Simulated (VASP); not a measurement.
Crystal: KI.

```xyz
2
Lattice="4.2909 0.0000 0.0000 0.0000 4.2909 0.0000 0.0000 0.0000 4.2909" Properties=species:S:1:pos:R:3 pbc="T T T"
K     0.0000    0.0000    0.0000
I     2.1455    2.1455    2.1455
```

Base run:

```yaml
Program: VASP 6.6.1
Functional: r2SCAN
Potentials_or_basis: VASP PAW PBE potentials, release 64 (K_sv, I)
Cutoff: 550 eV
k_mesh: 4 × 4 × 4
Occupations: gaussian, width 0.01 eV
Spin: no spin polarisation
```

Its results: band gap on the k mesh 4.04 eV (least direct gap 4.41 eV); pressure 0.1 GPa.

Task: The run is repeated on the same cell with these changes: k mesh from 4 × 4 × 4 to 2 × 2 × 2. What comes out?

Result: Band gap on the k mesh 3.94 eV (least direct gap 4.30 eV); pressure 1.8 GPa.

Caveats: some runs use coarse meshes; the PAW data sets were made with another functional, which shifts forces and pressure a little; spin-orbit coupling is left out, which moves the levels of the heavy elements.

A k mesh can miss the band edges.

Timing: of two timed runs behind this (r2SCAN single point; inputs of 2 atoms), the shorter needed 45 s of wall time and the longer 78 s, on one MPI rank of Intel Xeon Platinum 8375C (Ice Lake). Launch command: `mpirun -np 1 vasp_std > vasp.out`. The hosts were shared with other jobs, which can slow a run.
